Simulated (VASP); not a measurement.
# TiAl2 (Cmmm) in VASP: further runs

The runs below take TiAl2 through single point, relaxation of shape and atoms at fixed volume, relaxation of cell and atoms, with PBEsol.

Program: VASP 6.6.1. These are calculated values, not measurements. Logs are shortened: lines on timing, memory, paths and dates and some standing lists are left out, and cuts for length are marked.

## 1. The cell of the first run

The structure is orthorhombic, space group Cmmm (No. 65). The conventional cell has a = 3.901 Å, b = 12.053 Å, c = 3.972 Å, α = 90.00°, β = 90.00°, γ = 90.00°. Within 3.6 Å of Ti (site symmetry m2m) lie 10 Al at 2.71 to 2.86 Å and 2 Ti at 2.99 Å. Al (site symmetry mmm) has 4 Ti at 2.71 Å and 8 Al at 2.78 to 2.88 Å within 3.6 Å. Al (site symmetry m2m) has 6 Al at 2.69 to 2.88 Å and 6 Ti at 2.79 to 2.86 Å within 3.6 Å. Al (site symmetry mmm) has 4 Ti at 2.74 Å and 8 Al at 2.78 to 2.85 Å within 3.6 Å.

## 2. Single point, PBEsol

INCAR reads:

```
PREC     = Accurate       # precision mode
ENCUT    = 520            # plane-wave cutoff, eV
EDIFF    = 1E-6           # SCF threshold, eV
ISMEAR   = 0              # smearing method
SIGMA    = 0.1            # smearing width, eV
LREAL    = False          # projectors in reciprocal space
LASPH    = True           # aspherical terms in the spheres
NELM     = 80             # most SCF steps
ALGO     = Fast           # electronic algorithm
ISIF     = 2              # what is computed and relaxed
LWAVE    = False          # write WAVECAR
LCHARG   = False          # write CHGCAR
GGA      = PS             # functional
NBANDS   = 48             # bands
```

KPOINTS reads:

```
regular mesh
0
Gamma
  10 4 10
```

POSCAR reads:

```
TiAl2
1.0
    3.9006678785      0.0000000000      0.0000000000
    0.0000000000     12.0525533427      0.0000000000
    0.0000000000      0.0000000000      3.9724249777
Ti Al
4 8
Direct
    0.5000000000      0.8437800178      0.0000000000
    0.0000000000      0.6562199822      0.0000000000
    0.0000000000      0.3437800178      0.0000000000
    0.5000000000      0.1562199822      0.0000000000
    0.0000000000      0.0000000000      0.0000000000
    0.5000000000      0.6729037618      0.5000000000
    0.0000000000      0.8270962382      0.5000000000
    0.5000000000      0.0000000000      0.5000000000
    0.5000000000      0.5000000000      0.0000000000
    0.0000000000      0.1729037618      0.5000000000
    0.5000000000      0.3270962382      0.5000000000
    0.0000000000      0.5000000000      0.5000000000
```

Potentials or basis: VASP PAW PBE potentials, release 64 (Ti_sv, Al).

Started as:

```sh
$ cat potpaw_PBE.64/Ti_sv/POTCAR potpaw_PBE.64/Al/POTCAR > POTCAR
$ mpirun -np 1 vasp_std > vasp.out
```

OUTCAR:

```text
PREC = Accurate
   ENCUT = 520
   EDIFF = 1E-6
   ISMEAR = 0
   LREAL = False
   LASPH = True
   NELM = 80
   ISIF = 2
   GGA = PS

 ion  position               nearest neighbor table
   1  0.500  0.844  0.000-   5 2.71   5 2.71   8 2.74   8 2.74   7 2.79   7 2.79   7 2.79   7 2.79
                             6 2.86   6 2.86
   2  0.000  0.656  0.000-   9 2.71   9 2.71  12 2.74  12 2.74   6 2.79   6 2.79   6 2.79   6 2.79
                             7 2.86   7 2.86
   3  0.000  0.344  0.000-   9 2.71   9 2.71  12 2.74  12 2.74  11 2.79  11 2.79  11 2.79  11 2.79
                            10 2.86  10 2.86
   4  0.500  0.156  0.000-   5 2.71   5 2.71   8 2.74   8 2.74  10 2.79  10 2.79  10 2.79  10 2.79
                            11 2.86  11 2.86
   5  0.000  0.000  0.000-   1 2.71   4 2.71   1 2.71   4 2.71   8 2.78   8 2.78   8 2.78   8 2.78
                            10 2.88   7 2.88   7 2.88  10 2.88
   6  0.500  0.673  0.500-   7 2.69   7 2.69   2 2.79   2 2.79   2 2.79   2 2.79  12 2.85  12 2.85
                             1 2.86   1 2.86   9 2.88   9 2.88
   7  0.000  0.827  0.500-   6 2.69   6 2.69   1 2.79   1 2.79   1 2.79   1 2.79   8 2.85   8 2.85
                             2 2.86   2 2.86   5 2.88   5 2.88
   8  0.500  0.000  0.500-   1 2.74   4 2.74   1 2.74   4 2.74   5 2.78   5 2.78   5 2.78   5 2.78
                            10 2.85   7 2.85  10 2.85   7 2.85
   9  0.500  0.500  0.000-   2 2.71   3 2.71   2 2.71   3 2.71  12 2.78  12 2.78  12 2.78  12 2.78
                             6 2.88   6 2.88  11 2.88  11 2.88
  10  0.000  0.173  0.500-  11 2.69  11 2.69   4 2.79   4 2.79   4 2.79   4 2.79   8 2.85   8 2.85
                             3 2.86   3 2.86   5 2.88   5 2.88
  11  0.500  0.327  0.500-  10 2.69  10 2.69   3 2.79   3 2.79   3 2.79   3 2.79  12 2.85  12 2.85
                             4 2.86   4 2.86   9 2.88   9 2.88
  12  0.000  0.500  0.500-   2 2.74   3 2.74   2 2.74   3 2.74   9 2.78   9 2.78   9 2.78   9 2.78
                             6 2.85  11 2.85  11 2.85   6 2.85

  LATTYP: Found a simple orthorhombic cell.
 ALAT       =     3.9006678785
 B/A-ratio  =     1.0183961059
 C/A-ratio  =     3.0898691501

  Lattice vectors:

 A1 = (  -3.9006678785,   0.0000000000,   0.0000000000)
 A2 = (   0.0000000000,   0.0000000000,   3.9724249777)
 A3 = (   0.0000000000,  12.0525533427,   0.0000000000)

Analysis of symmetry for initial positions (statically):
=====================================================================
 Subroutine PRICEL returns following result:

  LATTYP: Found a base centered orthorhombic cell.
 ALAT       =     3.9006678785
 B/A-ratio  =     3.0898691501
 C/A-ratio  =     1.0183961059

  Lattice vectors:

 A1 = (  -1.9503339392,   6.0262766714,   0.0000000000)
 A2 = (  -1.9503339393,  -6.0262766713,   0.0000000000)
 A3 = (   0.0000000000,   0.0000000000,   3.9724249777)

   2 primitive cells build up your supercell.

 Routine SETGRP: Setting up the symmetry group for a
 simple orthorhombic supercell.

 Subroutine GETGRP returns: Found  8 space group operations
 (whereof  8 operations were pure point group operations)
 out of a pool of  8 trial point group operations.

The static configuration has the point symmetry D_2h.

Analysis of symmetry for dynamics (positions and initial velocities):
=====================================================================
 Subroutine PRICEL returns following result:

  LATTYP: Found a base centered orthorhombic cell.
 ALAT       =     3.9006678785
 B/A-ratio  =     3.0898691501
 C/A-ratio  =     1.0183961059

  Lattice vectors:

 A1 = (  -1.9503339392,   6.0262766714,   0.0000000000)
 A2 = (  -1.9503339393,  -6.0262766713,   0.0000000000)
 A3 = (   0.0000000000,   0.0000000000,   3.9724249777)

   2 primitive cells build up your supercell.

 Routine SETGRP: Setting up the symmetry group for a
 simple orthorhombic supercell.

 Subroutine GETGRP returns: Found  8 space group operations
 (whereof  8 operations were pure point group operations)
 out of a pool of  8 trial point group operations.

The dynamic configuration has the point symmetry D_2h.

 Subroutine INISYM returns: Found  8 space group operations
 (whereof  8 operations are pure point group operations),
 and found     2 'primitive' translations

[... 43 lines left out ...]
     0.000000000  0.020742493  0.000000000     0.000000000  0.250000000  0.000000000
     0.000000000  0.000000000  0.025173540     0.000000000  0.000000000  0.100000000

  Length of vectors
     0.025636635  0.020742493  0.025173540

  Shift w.r.t. Gamma in fractional coordinates (k-lattice)
     0.000000000  0.000000000  0.000000000

 Subroutine IBZKPT returns following result:
 ===========================================

 Found    108 irreducible k-points:

 Following reciprocal coordinates:
            Coordinates               Weight
  0.000000  0.000000  0.000000      1.000000
  0.100000  0.000000  0.000000      2.000000
  0.200000  0.000000  0.000000      2.000000
  0.300000  0.000000  0.000000      2.000000
  0.400000  0.000000  0.000000      2.000000
  0.500000  0.000000  0.000000      1.000000
[... 16 lines left out ...]
  0.400000  0.000000  0.100000      4.000000
  0.500000  0.000000  0.100000      2.000000
 [... further k-points ...]
   k-points           NKPTS =    108   k-points in BZ     NKDIM =    108   number of bands    NBANDS=     48
   number of dos      NEDOS =    301   number of ions     NIONS =     12
   total plane-waves  NPLWV =  81000
   dimension x,y,z NGX =    30 NGY =   90 NGZ =   30
   dimension x,y,z NGXF=    60 NGYF=  180 NGZF=   60
   ions per type =               4   8
   NGX,Y,Z   is equivalent  to a cutoff of  12.79, 12.41, 12.55 a.u.
   NGXF,Y,Z  is equivalent  to a cutoff of  25.57, 24.83, 25.11 a.u.
 SYSTEM =  unknown system
   PREC   = accura    normal or accurate (medium, high low for compatibility)
   ISTART =      0    job   : 0-new  1-cont  2-samecut
   ICHARG =      2    charge: 1-file 2-atom 10-const
   ISPIN  =      1    spin polarized calculation?
   LNONCOLLINEAR =      F non collinear calculations
   LSORBIT =      F    spin-orbit coupling
   LASPH  =      T    aspherical Exc in radial PAW
   ENCUT  =  520.0 eV  38.22 Ry    6.18 a.u.   7.25 22.41  7.39*2*pi/ulx,y,z
   NELM   =     80;   NELMIN=  2; NELMDL= -5     # of ELM steps
   EDIFF  = 0.1E-05   stopping-criterion for ELM
   LREAL  =      F    real-space projection
   EDIFFG = 0.1E-04   stopping-criterion for IOM
   NSW    =      0    number of steps for IOM
   IBRION =     -1    ionic relax: 0-MD 1-quasi-New 2-CG
   NFREE  =      0    steps in history (QN), initial steepest desc. (CG)
   ISIF   =      2    stress and relaxation
   ISYM   =      2    0-nonsym 1-usesym 2-fastsym
   POTIM  = 0.5000    time-step for ionic-motion
   TEBEG  =    0.0;   TEEND  =   0.0 temperature during run
   PSTRESS=    0.0 pullay stress
   NELECT =      72.0000    total number of electrons
   NUPDOWN=      -1.0000    fix difference up-down
   EMIN   =  10.00;   EMAX   =-10.00  energy-range for DOS
   EFERMI =   0.00;   METHOD = LEGACY
   ISMEAR =     0;   SIGMA  =   0.10  broadening in eV -4-tet -1-fermi 0-gaus
   EFERMI_NEDOS =   21; number of points for ismear=-14 and -15
   IALGO  =     68    algorithm
   IMIX   =      4    mixing-type and parameters
     AMIX     =   0.40;   BMIX     =  1.00
     AMIX_MAG =   1.60;   BMIX_MAG =  1.00
  volume/ion in A,a.u.               =      15.56       105.02
  Fermi-wavevector in a.u.,A,eV,Ry     =   1.191501  2.251610 19.315846  1.419675
  Thomas-Fermi vector in A             =   2.327561
   LORBIT       =      0    0 simple, 1 ext, 2 COOP (PROOUT), +10 PAW based schemes
   GGA     = PS    functional components
   LHFCALC =     F    Hartree Fock is set to
   AEXX    =    0.0000 exact exchange contribution
   IVDW    =     0    specifies the selected vdW correction
   LEPSILON=     F    determine dielectric tensor
   LRPA    =     F    only Hartree local field effects (RPA)
 non-spin polarized calculation
 RMM-DIIS sequential band-by-band and
 Gauss-broadening in eV      SIGMA  =   0.10
  energy-cutoff  :      520.00
  volume of cell :      186.76
 maximum number of plane-waves:      5073
 NGX is ok and might be reduce to    30

 number of electron      71.9999998 magnetization

 Free energy of the ion-electron system (eV)
  ---------------------------------------------------
  ext. energy  EPLUGINS =         0.00000000
  ---------------------------------------------------
  free energy    TOTEN  =       -71.30200818 eV

  energy without entropy =      -71.27454491  energy(sigma->0) =      -71.28827655

 E-fermi :   8.6511     XC(G=0): -11.0347

 val. band max:        8.6485873850   @ k =   0.0000   0.0000   0.2000
 cond. band min:       8.6520356531   @ k =   0.1000   0.0000   0.0000
 fundamental gap:      0.0034482681
 Fermi energy:         8.6510893264

 k-point     1 :       0.0000    0.0000    0.0000
  band No.  band energies     occupation
      1     -47.7766      2.00000
      2     -47.7757      2.00000
      3     -47.7463      2.00000
      4     -47.7455      2.00000
      5     -24.2384      2.00000
      6     -24.2370      2.00000
[... 1213 lines left out ...]
     47      11.3407      0.00000
     48      11.3531      0.00000

 [... further k-points ...]

------------------------ aborting loop because EDIFF is reached ----------------------------------------

  FORCE on cell =-STRESS in cart. coord.  units (eV):
  Direction    XX          YY          ZZ          XY          YZ          ZX
  --------------------------------------------------------------------------------------
  -------------------------------------------------------------------------------------
  Total        0.1083072      0.1211952      0.0938644      0.0000000      0.0000000      0.0000000
  in kB        0.9291676      1.0397340      0.8052630      0.0000000      0.0000000      0.0000000
  external PRESSURE =       0.9247215 kB  Pullay stress =       0.0000000 kB

 VOLUME and BASIS-vectors are now :
 -----------------------------------------------------------------------------
  energy-cutoff  :      520.00
  volume of cell :      186.76
      direct lattice vectors                 reciprocal lattice vectors
     3.900667879  0.000000000  0.000000000     0.256366353  0.000000000  0.000000000
     0.000000000 12.052553343  0.000000000     0.000000000  0.082969971  0.000000000
     0.000000000  0.000000000  3.972424978     0.000000000  0.000000000  0.251735402

 POSITION                                       TOTAL-FORCE (eV/Angst)
 -----------------------------------------------------------------------------------
      1.95033     10.16970      0.00000        -0.000000     -0.006495      0.000000
      0.00000      7.90913      0.00000         0.000000      0.006495      0.000000
      0.00000      4.14343      0.00000        -0.000000     -0.006495      0.000000
      1.95033      1.88285      0.00000         0.000000      0.006495      0.000000
      0.00000      0.00000      0.00000         0.000000      0.000000     -0.000000
      1.95033      8.11021      1.98621         0.000000     -0.005838     -0.000000
      0.00000      9.96862      1.98621         0.000000      0.005838     -0.000000
      1.95033      0.00000      1.98621         0.000000      0.000000     -0.000000
      1.95033      6.02628      0.00000         0.000000      0.000000     -0.000000
      0.00000      2.08393      1.98621         0.000000     -0.005838     -0.000000
      1.95033      3.94234      1.98621         0.000000      0.005838     -0.000000
      0.00000      6.02628      1.98621         0.000000      0.000000     -0.000000
 -----------------------------------------------------------------------------------
    total drift:                                0.000000      0.000000      0.000000

  FREE ENERGIE OF THE ION-ELECTRON SYSTEM (eV)
  ---------------------------------------------------
  free  energy   TOTEN  =       -71.3020081846 eV

  energy  without entropy=      -71.2745449069  energy(sigma->0) =      -71.28827655
```

Wall time 25 min (1 thread of Intel Xeon 6975P-C (Granite Rapids), shared host); peak memory 0.78 GiB.

What came out:

- Free energy: -71.3020 eV
- Pressure: 0.1 GPa
- Largest force: 0.006 eV/Å
- Band gap on the k mesh: zero (bands 36 and 37 overlap by 1.42 eV)

Forces in eV/Å, atoms in the order of the input:
```
Ti   0.000 -0.006  0.000
Ti   0.000  0.006  0.000
Ti   0.000 -0.006  0.000
Ti   0.000  0.006  0.000
Al   0.000  0.000  0.000
Al   0.000 -0.006  0.000
Al   0.000  0.006  0.000
Al   0.000  0.000  0.000
Al   0.000  0.000  0.000
Al   0.000 -0.006  0.000
Al   0.000  0.006  0.000
Al   0.000  0.000  0.000
```

Levels at points of the mesh, in eV from the Fermi level:
| k point | band 34 | band 35 | band 36 | band 37 | band 38 | band 39 |
| --- | --- | --- | --- | --- | --- | --- |
| (0.00, 0.00, 0.00) | -0.53 | -0.53 | -0.50 | 0.23 | 0.37 | 0.57 |
| (0.50, 0.00, 0.00) | -1.00 | -0.49 | -0.49 | 1.11 | 1.11 | 1.16 |
| (0.00, 0.50, 0.00) | -0.71 | -0.53 | -0.53 | 0.30 | 0.30 | 0.87 |
| (0.50, 0.50, 0.00) | -0.99 | -0.28 | -0.28 | 0.83 | 0.83 | 1.17 |
| (0.00, 0.00, 0.50) | 0.07 | 0.08 | 0.56 | 0.83 | 0.95 | 1.04 |
| (0.50, 0.00, 0.50) | -1.27 | -0.87 | -0.87 | -0.49 | -0.49 | 1.21 |
| (0.00, 0.50, 0.50) | -0.36 | 0.74 | 0.74 | 0.86 | 0.86 | 1.13 |
| (0.50, 0.50, 0.50) | -1.51 | -1.13 | -1.13 | -0.56 | -0.56 | 1.26 |

Caveat: the PAW data sets were made with another functional, which shifts forces and pressure a little.

(Part 1 of 2 ends here.)
